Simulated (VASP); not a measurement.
# BAs (F-43m) in VASP: notebook

The runs below take BAs through relaxation of cell and atoms, single point, with r2SCAN+rVV10.

All numbers are computed with VASP 6.6.1; they aren't measurements. Logs are shortened: lines on timing, memory, paths and dates and some standing lists are left out, and cuts for length are marked.

### 1 The cell of the first run

It takes space group F-43m (No. 216, cubic). Conventional cell: a = 4.770 Å, b = 4.770 Å, c = 4.770 Å, α = 90.00°, β = 90.00°, γ = 90.00°. Within 2.7 Å of B (site symmetry -43m) lie 4 As at 2.07 Å. Within 2.7 Å of As (site symmetry -43m) lie 4 B at 2.07 Å.

### 2 Relaxation of cell and atoms, r2SCAN+rVV10

POSCAR

```
BAs
1.0
    0.0000000000      2.3850000000      2.3850000000
    2.3850000000      0.0000000000      2.3850000000
    2.3850000000      2.3850000000      0.0000000000
B As
1 1
Direct
    0.0000000000      0.0000000000      0.0000000000
    0.2500000000      0.2500000000      0.2500000000
```

INCAR.step1

```
SYSTEM = BAs
ALGO = Normal ; EDIFF = 1E-5
EDIFFG = -0.005 ; ENCUT = 550
GGA = PE ; GGA_COMPAT = .False.
IBRION = 2 ; ISIF = 3
ISMEAR = 0 ; LASPH = .True.
LCHARG = .False. ; LREAL = .False.
LWAVE = .True. ; NELM = 120
NELMIN = 4 ; NSW = 100
PREC = Accurate ; SIGMA = 0.02
```

INCAR.step2

```
SYSTEM = BAs
ALGO = Normal ; BPARAM = 11.95
CPARAM = 0.0093 ; EDIFF = 1E-7
EDIFFG = -0.002 ; ENCUT = 550
GGA_COMPAT = .False. ; IBRION = 2
ISIF = 3 ; ISMEAR = 0
ISTART = 1 ; IVDW_NL = 2
LASPH = .True. ; LCHARG = .False.
LMIXTAU = .True. ; LREAL = .False.
LUSE_VDW = .True. ; LWAVE = .False.
METAGGA = R2SCAN ; NELM = 120
NELMIN = 4 ; NSW = 100
PREC = Accurate ; SIGMA = 0.02
```

KPOINTS

```
k-points
0
Gamma
  10 10 10
  0 0 0
```

Potentials or basis: VASP PAW PBE potentials, release 64 (B, As).

On the command line:

```sh
cat potpaw_PBE.64/B/POTCAR potpaw_PBE.64/As/POTCAR > POTCAR
cp INCAR.step1 INCAR
mpirun -np 1 vasp_std > vasp.out
cp INCAR.step2 INCAR
mpirun -np 1 vasp_std > vasp.out
```

OUTCAR:

```text
SYSTEM = BAs
   BPARAM = 11.95
   EDIFF = 1E-7
   EDIFFG = -0.002
   ENCUT = 550
   IBRION = 2
   ISIF = 3
   ISMEAR = 0
   ISTART = 1
   IVDW_NL = 2
   LASPH = .True.
   LREAL = .False.
   METAGGA = R2SCAN
   NELM = 120
   NELMIN = 4
   NSW = 100
   PREC = Accurate

 ion  position               nearest neighbor table
   1  0.000  0.000  0.000-   2 2.07   2 2.07   2 2.07   2 2.07
   2  0.250  0.250  0.250-   1 2.07   1 2.07   1 2.07   1 2.07

  LATTYP: Found a face centered cubic cell.
 ALAT       =     4.7700000000

  Lattice vectors:

 A1 = (   0.0000000000,   2.3850000000,   2.3850000000)
 A2 = (   2.3850000000,   0.0000000000,   2.3850000000)
 A3 = (   2.3850000000,   2.3850000000,   0.0000000000)

Analysis of symmetry for initial positions (statically):
=====================================================================
 Subroutine PRICEL returns:
 Original cell was already a primitive cell.

 Routine SETGRP: Setting up the symmetry group for a
 face centered cubic supercell.

 Subroutine GETGRP returns: Found 24 space group operations
 (whereof 24 operations were pure point group operations)
 out of a pool of 48 trial point group operations.

The static configuration has the point symmetry T_d .

Analysis of symmetry for dynamics (positions and initial velocities):
=====================================================================
 Subroutine PRICEL returns:
 Original cell was already a primitive cell.

 Routine SETGRP: Setting up the symmetry group for a
 face centered cubic supercell.

 Subroutine GETGRP returns: Found 24 space group operations
 (whereof 24 operations were pure point group operations)
 out of a pool of 48 trial point group operations.

The dynamic configuration has the point symmetry T_d .

 Subroutine INISYM returns: Found 24 space group operations
 (whereof 24 operations are pure point group operations),
 and found     1 'primitive' translations

----------------------------------------------------------------------------------------

                                     Primitive cell

  volume of cell :      27.1328

  direct lattice vectors                    reciprocal lattice vectors
     0.000000000  2.385000000  2.385000000    -0.209643606  0.209643606  0.209643606
     2.385000000  0.000000000  2.385000000     0.209643606 -0.209643606  0.209643606
     2.385000000  2.385000000  0.000000000     0.209643606  0.209643606 -0.209643606

  length of vectors
     3.372899346  3.372899346  3.372899346     0.363113377  0.363113377  0.363113377

  position of ions in fractional coordinates (direct lattice)
     0.000000000  0.000000000  0.000000000
     0.250000000  0.250000000  0.250000000

  ion indices of the primitive-cell ions
   primitive index   ion index
                 1           1
                 2           2

----------------------------------------------------------------------------------------

 KPOINTS: k-points

Automatic generation of k-mesh.
 Grid dimensions read from file:
 generate k-points for:   10   10   10

 Generating k-lattice:

  Cartesian coordinates                     Fractional coordinates (reciprocal lattice)
    -0.020964361  0.020964361  0.020964361     0.100000000  0.000000000  0.000000000
     0.020964361 -0.020964361  0.020964361     0.000000000  0.100000000  0.000000000
     0.020964361  0.020964361 -0.020964361     0.000000000  0.000000000  0.100000000

  Length of vectors
     0.036311338  0.036311338  0.036311338

  Shift w.r.t. Gamma in fractional coordinates (k-lattice)
     0.000000000  0.000000000  0.000000000

 Subroutine IBZKPT returns following result:
 ===========================================

 Found     47 irreducible k-points:

 Following reciprocal coordinates:
            Coordinates               Weight
  0.000000  0.000000  0.000000      1.000000
  0.100000  0.000000  0.000000      8.000000
  0.200000  0.000000  0.000000      8.000000
  0.300000  0.000000  0.000000      8.000000
  0.400000  0.000000  0.000000      8.000000
  0.500000  0.000000  0.000000      4.000000
[... 16 lines left out ...]
  0.300000  0.300000  0.000000      6.000000
  0.400000  0.300000  0.000000     24.000000
 [... further k-points ...]
   k-points           NKPTS =     47   k-points in BZ     NKDIM =     47   number of bands    NBANDS=      8
   number of dos      NEDOS =    301   number of ions     NIONS =      2
   total plane-waves  NPLWV =  21952
   dimension x,y,z NGX =    28 NGY =   28 NGZ =   28
   dimension x,y,z NGXF=    56 NGYF=   56 NGZF=   56
   ions per type =               1   1
   NGX,Y,Z   is equivalent  to a cutoff of  13.80, 13.80, 13.80 a.u.
   NGXF,Y,Z  is equivalent  to a cutoff of  27.60, 27.60, 27.60 a.u.
 SYSTEM =  BAs
   PREC   = accura    normal or accurate (medium, high low for compatibility)
   ISTART =      1    job   : 0-new  1-cont  2-samecut
   ICHARG =      0    charge: 1-file 2-atom 10-const
   ISPIN  =      1    spin polarized calculation?
   LNONCOLLINEAR =      F non collinear calculations
   LSORBIT =      F    spin-orbit coupling
   LASPH  =      T    aspherical Exc in radial PAW
   ENCUT  =  550.0 eV  40.42 Ry    6.36 a.u.   6.45  6.45  6.45*2*pi/ulx,y,z
   NELM   =    120;   NELMIN=  4; NELMDL=  0     # of ELM steps
   EDIFF  = 0.1E-06   stopping-criterion for ELM
   LREAL  =      F    real-space projection
   EDIFFG = -.2E-02   stopping-criterion for IOM
   NSW    =    100    number of steps for IOM
   IBRION =      2    ionic relax: 0-MD 1-quasi-New 2-CG
   NFREE  =      1    steps in history (QN), initial steepest desc. (CG)
   ISIF   =      3    stress and relaxation
   ISYM   =      2    0-nonsym 1-usesym 2-fastsym
   POTIM  = 0.5000    time-step for ionic-motion
   TEBEG  =    0.0;   TEEND  =   0.0 temperature during run
   PSTRESS=    0.0 pullay stress
   NELECT =       8.0000    total number of electrons
   NUPDOWN=      -1.0000    fix difference up-down
   EMIN   =  10.00;   EMAX   =-10.00  energy-range for DOS
   EFERMI =   0.00;   METHOD = LEGACY
   ISMEAR =     0;   SIGMA  =   0.02  broadening in eV -4-tet -1-fermi 0-gaus
   EFERMI_NEDOS =   21; number of points for ismear=-14 and -15
   IALGO  =     38    algorithm
   IMIX   =      4    mixing-type and parameters
     AMIX     =   0.40;   BMIX     =  1.00
     AMIX_MAG =   1.60;   BMIX_MAG =  1.00
  volume/ion in A,a.u.               =      13.57        91.55
  Fermi-wavevector in a.u.,A,eV,Ry     =   1.089615  2.059074 16.153667  1.187261
  Thomas-Fermi vector in A             =   2.225822
   LORBIT       =      0    0 simple, 1 ext, 2 COOP (PROOUT), +10 PAW based schemes
   METAGGA = R2SCAN    functional components
   LHFCALC =     F    Hartree Fock is set to
   AEXX    =    0.0000 exact exchange contribution
   IVDW_NL    =     2    kernel type
   BPARAM     =11.9500
   IVDW    =     0    specifies the selected vdW correction
   LEPSILON=     F    determine dielectric tensor
   LRPA    =     F    only Hartree local field effects (RPA)
 conjugate gradient relaxation of ions
 non-spin polarized calculation
 Gauss-broadening in eV      SIGMA  =   0.02
  energy-cutoff  :      550.00
  volume of cell :       27.13
 maximum number of plane-waves:       821
 NGX is ok and might be reduce to    28

--------------------------------------- Ionic step        1  -------------------------------------------

 number of electron       8.0000000 magnetization

 Free energy of the ion-electron system (eV)
  ---------------------------------------------------
  ext. energy  EPLUGINS =         0.00000000
  ---------------------------------------------------
  free energy    TOTEN  =       -22.13935841 eV

  energy without entropy =      -22.13935841  energy(sigma->0) =      -22.13935841

------------------------ aborting loop because EDIFF is reached ----------------------------------------

  FORCE on cell =-STRESS in cart. coord.  units (eV):
  Direction    XX          YY          ZZ          XY          YZ          ZX
  --------------------------------------------------------------------------------------
  -------------------------------------------------------------------------------------
  Total        0.1495339      0.1495339      0.1495339      0.0000000     -0.0000000     -0.0000000
  in kB        8.8298855      8.8298855      8.8298855      0.0000000     -0.0000000     -0.0000000
  external PRESSURE =       8.8298855 kB  Pullay stress =       0.0000000 kB

 VOLUME and BASIS-vectors are now :
 -----------------------------------------------------------------------------
  energy-cutoff  :      550.00
  volume of cell :       27.13
      direct lattice vectors                 reciprocal lattice vectors
     0.000000000  2.385000000  2.385000000    -0.209643606  0.209643606  0.209643606
     2.385000000  0.000000000  2.385000000     0.209643606 -0.209643606  0.209643606
     2.385000000  2.385000000  0.000000000     0.209643606  0.209643606 -0.209643606
[... 37 lines left out ...]
 POSITION                                       TOTAL-FORCE (eV/Angst)
 -----------------------------------------------------------------------------------
      2.39360      2.39360      4.78721         0.000000      0.000000     -0.000000
      1.19680      1.19680      1.19680        -0.000000     -0.000000      0.000000
 -----------------------------------------------------------------------------------
    total drift:                               -0.000000     -0.000000     -0.000000

  FREE ENERGIE OF THE ION-ELECTRON SYSTEM (eV)
  ---------------------------------------------------
  free  energy   TOTEN  =       -22.1395131084 eV

  energy  without entropy=      -22.1395131084  energy(sigma->0) =      -22.13951311

--------------------------------------- Ionic step        3  -------------------------------------------

 number of electron       8.0000000 magnetization

 Free energy of the ion-electron system (eV)
  ---------------------------------------------------
  ext. energy  EPLUGINS =         0.00000000
  ---------------------------------------------------
  free energy    TOTEN  =       -22.13979918 eV

  energy without entropy =      -22.13979918  energy(sigma->0) =      -22.13979918

 E-fermi :   6.1824     XC(G=0): -11.1633

 val. band max:        6.0076786500   @ k =   0.0000   0.0000   0.0000
 cond. band min:       7.3435393424   @ k =   0.4000   0.4000   0.0000
 fundamental gap:      1.3358606924
 Fermi energy:         6.1824376726

 k-point     1 :       0.0000    0.0000    0.0000
  band No.  band energies     occupation
      1     -10.1466      2.00000
      2       6.0077      2.00000
      3       6.0077      2.00000
      4       6.0077      2.00000
      5       9.4434      0.00000
      6       9.4434      0.00000
      7       9.4434      0.00000
      8      11.1349      0.00000

 k-point     2 :       0.1000    0.0000    0.0000
  band No.  band energies     occupation
      1      -9.9741      2.00000
      2       4.5358      2.00000
      3       5.6858      2.00000
      4       5.6858      2.00000
      5       9.6714      0.00000
      6       9.8678      0.00000
      7       9.8678      0.00000
      8      12.0137      0.00000
[... 221 lines left out ...]
 k-point    23 :       0.3000    0.3000    0.0000
  band No.  band energies     occupation
      1      -8.1293      2.00000
      2       0.4997      2.00000
      3       2.6350      2.00000
      4       2.6350      2.00000
      5       7.5649      0.00000
      6       9.9558      0.00000
      7      14.9834      0.00000
      8      14.9834      0.00000

 k-point    24 :       0.4000    0.3000    0.0000
  band No.  band energies     occupation
      1      -7.3587      2.00000
      2      -0.8211      2.00000
      3       1.8198      2.00000
      4       2.3220      2.00000
      5       7.8825      0.00000
      6       9.6797      0.00000
      7      15.4036      0.00000
      8      15.6369      0.00000

 [... further k-points ...]
[... 5 lines left out ...]
  --------------------------------------------------------------------------------------
  -------------------------------------------------------------------------------------
  Total        0.0023528      0.0023528      0.0023528     -0.0000000     -0.0000000     -0.0000000
  in kB        0.1381098      0.1381098      0.1381098     -0.0000000     -0.0000000     -0.0000000
  external PRESSURE =       0.1381098 kB  Pullay stress =       0.0000000 kB

 VOLUME and BASIS-vectors are now :
 -----------------------------------------------------------------------------
  energy-cutoff  :      550.00
  volume of cell :       27.29
      direct lattice vectors                 reciprocal lattice vectors
     0.000000000  2.389730535  2.389730535    -0.209228611  0.209228611  0.209228611
     2.389730535 -0.000000000  2.389730535     0.209228611 -0.209228611  0.209228611
     2.389730535  2.389730535  0.000000000     0.209228611  0.209228611 -0.209228611

 POSITION                                       TOTAL-FORCE (eV/Angst)
 -----------------------------------------------------------------------------------
      0.00000      0.00000      0.00000         0.000000      0.000000     -0.000000
      1.19487      1.19487      1.19487        -0.000000     -0.000000      0.000000
 -----------------------------------------------------------------------------------
    total drift:                               -0.000000     -0.000000     -0.000000

  FREE ENERGIE OF THE ION-ELECTRON SYSTEM (eV)
  ---------------------------------------------------
  free  energy   TOTEN  =       -22.1397991792 eV

  energy  without entropy=      -22.1397991792  energy(sigma->0) =      -22.13979918

 reached required accuracy - stopping structural energy minimisation
```

Run time: 5.1 min. Hardware: 1 thread of Intel Xeon 8481C, shared host; peak memory 0.28 GiB.

What came out:

| Property | Result |
| --- | --- |
| Free energy | -22.1398 eV |
| Relaxed volume | 13.65 Å³/atom |
| Relaxed cell | a = 3.380 Å, b = 3.380 Å, c = 3.380 Å, α = 60.00°, β = 60.00°, γ = 60.00° |
| Space group after relaxing (to 0.1 Å) | F-43m (No. 216) |
| Energy gained by relaxing | 0.2 meV/atom |
| Ionic steps | 3 |
| Pressure after relaxing | 0.0 GPa |
| Band gap on the k mesh | 1.34 eV (least direct gap 3.44 eV) |

Step by step:
```
step  energy change (eV)  largest force (eV/Å)  pressure (GPa)  volume (Å³)
   1              0.0000                0.0000            0.88        27.13
   2             -0.0002                0.0000           -0.68        27.43
   3             -0.0004                0.0000            0.01        27.29
```

Final structure:
```
B As
1.0
     0.00000    2.38973    2.38973
     2.38973    0.00000    2.38973
     2.38973    2.38973    0.00000
B As
1 1
Direct
  0.00000 0.00000 0.00000
  0.25000 0.25000 0.25000
```

Caveat: the PAW data sets were made with another functional, which shifts forces and pressure a little. A k mesh can miss the band edges.

### 3 Single point, r2SCAN+rVV10

POSCAR is that of step 2.

INCAR.step1

```
SYSTEM = BAs
PREC = Accurate
ENCUT = 550
ISMEAR = 0
SIGMA = 0.1
LREAL = .False.
LASPH = .True.
NELM = 120
NBANDS = 11
GGA = PE
ALGO = Normal
EDIFF = 1E-5
LWAVE = .True.
LCHARG = .False.
GGA_COMPAT = .False.
```

INCAR.step2

```
SYSTEM = BAs
PREC = Accurate
ENCUT = 550
EDIFF = 1E-6
ISMEAR = 0
SIGMA = 0.1
LREAL = .False.
LASPH = .True.
NELM = 120
ALGO = Normal
ISIF = 2
LWAVE = .False.
LCHARG = .False.
METAGGA = R2SCAN
LMIXTAU = .True.
LUSE_VDW = .True.
IVDW_NL = 2
BPARAM = 11.95
CPARAM = 0.0093
NBANDS = 11
ISTART = 1
GGA_COMPAT = .False.
```

KPOINTS

```
Automatic mesh
0
Gamma
  6 6 6
  0 0 0
```

Potentials or basis: VASP PAW PBE potentials, release 64 (B, As).

On the command line:

```sh
cat potpaw_PBE.64/B/POTCAR potpaw_PBE.64/As/POTCAR > POTCAR
cp INCAR.step1 INCAR
mpirun -np 1 vasp_std > vasp.out
cp INCAR.step2 INCAR
mpirun -np 1 vasp_std > vasp.out
```

Run time: 90 s. Hardware: 1 thread of Intel Xeon 8481C, shared host; peak memory 0.26 GiB.

Results (log left out):

```
Free energy            : -22.1206 eV
Pressure               : 0.9 GPa
Band gap on the k mesh : 1.43 eV (least direct gap 3.44 eV)
```

Levels at points of the mesh, in eV from the valence-band top:
| k point | band 2 | band 3 | band 4 | band 5 | band 6 | band 7 |
| --- | --- | --- | --- | --- | --- | --- |
| (0.00, 0.00, 0.00) | 0.00 | 0.00 | 0.00 | 3.44 | 3.44 | 3.44 |
| (0.50, 0.00, 0.00) | -9.29 | -1.95 | -1.95 | 2.98 | 5.04 | 5.04 |
| (0.50, 0.50, 0.00) | -9.10 | -4.34 | -4.34 | 1.57 | 1.65 | 12.20 |

Caveat: the PAW data sets were made with another functional, which shifts forces and pressure a little.

### 4 Single point, r2SCAN+rVV10

This run uses another cell than the first one, of 13.59 Å³/atom.

POSCAR

```
BAs
1.0
    0.0000000000      2.3865985679      2.3865985679
    2.3865985679      0.0000000000      2.3865985679
    2.3865985679      2.3865985679      0.0000000000
B As
1 1
Direct
    0.0000000000      0.0000000000      0.0000000000
    0.2500000000      0.2500000000      0.2500000000
```

INCAR.step1

```
SYSTEM = BAs
  PREC = Accurate
  ENCUT = 550
  ISMEAR = 0
  SIGMA = 0.02
  LREAL = .FALSE.
  LASPH = .TRUE.
  NELM = 120
  NBANDS = 11
  GGA = PE
  ALGO = Normal
  EDIFF = 1E-5
  LWAVE = .TRUE.
  LCHARG = .FALSE.
  GGA_COMPAT = .FALSE.
```

INCAR.step2

```
SYSTEM = BAs
  PREC = Accurate
  ENCUT = 550
  EDIFF = 1E-6
  ISMEAR = 0
  SIGMA = 0.02
  LREAL = .FALSE.
  LASPH = .TRUE.
  NELM = 120
  ALGO = Normal
  ISIF = 2
  LWAVE = .FALSE.
  LCHARG = .FALSE.
  METAGGA = R2SCAN
  LMIXTAU = .TRUE.
  LUSE_VDW = .TRUE.
  IVDW_NL = 2
  BPARAM = 11.95
  CPARAM = 0.0093
  NBANDS = 11
  ISTART = 1
  GGA_COMPAT = .FALSE.
```

KPOINTS

```
Automatic mesh
0
G
  10 10 10
  0 0 0
```

On the command line:

```sh
cat potpaw_PBE.64/B/POTCAR potpaw_PBE.64/As/POTCAR > POTCAR
cp INCAR.step1 INCAR
mpirun -np 1 vasp_std > vasp.out
cp INCAR.step2 INCAR
mpirun -np 1 vasp_std > vasp.out
```

Run time: 2.2 min. Hardware: 1 thread of Intel Xeon 8481C, shared host; peak memory 0.27 GiB.

Results (log left out):

```yaml
Free_energy: -22.1396 eV
Pressure: 0.6 GPa
Band_gap_on_the_k_mesh: 1.33 eV (least direct gap 3.44 eV)
```

Levels at points of the mesh, in eV from the valence-band top:
```csv
k point,band 1,band 2,band 3,band 4,band 5,band 6,band 7,band 8
"(0.00, 0.00, 0.00)",-16.19,0.00,0.00,0.00,3.44,3.44,3.44,5.18
"(0.50, 0.00, 0.00)",-13.15,-9.28,-1.94,-1.94,2.97,5.04,5.04,9.52
"(0.50, 0.50, 0.00)",-11.71,-9.09,-4.33,-4.33,1.57,1.65,12.18,12.18
```

Caveat: the PAW data sets were made with another functional, which shifts forces and pressure a little. A k mesh can miss the band edges.

### 5 Overview

| task | cell | k mesh | smearing | gap on the mesh (eV) | pressure (GPa) |
| --- | --- | --- | --- | --- | --- |
| relaxation of cell and atoms | relaxed from a = 3.373 Å, angles 60.0°, 2 atoms | 10 × 10 × 10 | gaussian 0.02 eV | 1.34 | 0.0 |
| single point | a = 3.373 Å, angles 60.0°, 2 atoms | 6 × 6 × 6 | gaussian 0.1 eV | 1.43 | 0.9 |
| single point | a = 3.375 Å, angles 60.0°, 2 atoms | 10 × 10 × 10 | gaussian 0.02 eV | 1.33 | 0.6 |

Alike in all rows: level r2SCAN+rVV10; potentials or basis VASP PAW PBE potentials, release 64 (B, As); no spin polarisation; cutoff (eV) 550.

Caveats: the PAW data sets were made with another functional, which shifts forces and pressure a little.

Total energies depend on the potentials used, so only differences within one code and one set of settings carry meaning.
